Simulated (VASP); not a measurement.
A run of VASP 6.6.1 is set up as follows.

The input INCAR:

```
SYSTEM = GaN
ALGO = Normal
EDIFF = 1E-6
ENCUT = 600
GGA = PS
GGA_COMPAT = .False.
ISIF = 2
ISMEAR = 0
LASPH = .True.
LCHARG = .True.
LELF = .True.
LREAL = .False.
LVHAR = .True.
LWAVE = .False.
NBANDS = 16
NELM = 120
PREC = Accurate
SIGMA = 0.01
```

The input KPOINTS:

```
k-points
0
Gamma
  4 4 4
  0 0 0
```

The input POSCAR:

```
GaN
1.0
    0.0000000000      2.2489525415      2.2489525415
    2.2489525415      0.0000000000      2.2489525415
    2.2489525415      2.2489525415      0.0000000000
Ga N
1 1
Direct
    0.0000000000      0.0000000000      0.0000000000
    0.2500000000      0.2500000000      0.2500000000
```

Potentials or basis: VASP PAW PBE potentials, release 64 (Ga_d, N).

The run is started by

```bash
$ cat potpaw_PBE.64/Ga_d/POTCAR potpaw_PBE.64/N/POTCAR > POTCAR
$ mpirun -np 1 vasp_std > vasp.out
```

**Question.** What does it give for the pressure?

**Answer.** -0.4 GPa.

**Question.** What does it give for the band gap on the k mesh?

**Answer.** 1.70 eV, direct.

Caveat: the k points lie up to 0.60 Å⁻¹ apart; the PAW data sets were made with another functional, which shifts forces and pressure a little. PBEsol gaps usually lie below the measured ones, often by a third to a half.

Timing: the PBEsol single point behind this (2 atoms in its input) needed 5.1 s of wall time on one MPI rank of Intel Xeon Platinum 8488C (Sapphire Rapids). The host was shared, so the time is rough.
